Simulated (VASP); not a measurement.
Here is a VASP 6.6.1 calculation.

Contents of INCAR:

```
SYSTEM = CaF2
PREC     = Accurate       ! precision mode
ENCUT    = 600            ! plane-wave cutoff, eV
EDIFF    = 1E-6           ! SCF threshold, eV
ISMEAR   = 0              ! smearing method
SIGMA    = 0.1            ! smearing width, eV
LREAL    = .False.        ! projectors in reciprocal space
LASPH    = .True.         ! aspherical terms in the spheres
NELM     = 120            ! most SCF steps
ALGO     = Normal         ! electronic algorithm
ISIF     = 2              ! what is computed and relaxed
LWAVE    = .False.        ! write WAVECAR
LCHARG   = .False.        ! write CHGCAR
GGA      = PE             ! functional
NBANDS   = 19             ! bands
GGA_COMPAT= .False.
```

Contents of KPOINTS:

```
regular mesh
0
Gamma
  1 1 6
  0 0 0
```

Contents of POSCAR:

```
CaF2
1.0
    3.7495730000      0.0000000000      0.0000000000
    0.0000000000      3.7495730000      0.0000000000
    0.0000000000      0.0000000000      3.0228940000
Ca F
1 2
Direct
    0.0000000000      0.0000000000      0.5000000000
    0.0000000000      0.5000000000      0.0000000000
    0.5000000000      0.0000000000      0.0000000000
```

Potentials or basis: VASP PAW PBE potentials, release 64 (Ca_sv, F).

The run is started by

```console
$ cat potpaw_PBE.64/Ca_sv/POTCAR potpaw_PBE.64/F/POTCAR > POTCAR
$ mpirun -np 1 vasp_std > vasp.out
```

Question: What does it give for the band gap on the k mesh?

Answer: 5.54 eV, indirect (least direct gap 5.60 eV).

Question: Predict the pressure.

Answer: 0.3 GPa.

Stress tensor (GPa, compression positive):
```
  6.98   0.00   0.00
  0.00   6.98   0.00
  0.00   0.00 -13.10
```

Caveat: the k points lie up to 1.68 Å⁻¹ apart. A k mesh can miss the band edges.

The PBE single point behind this (3 atoms in its input) took 7.6 s of wall time on one MPI rank of Intel Xeon 8259CL. The host was shared with other jobs.
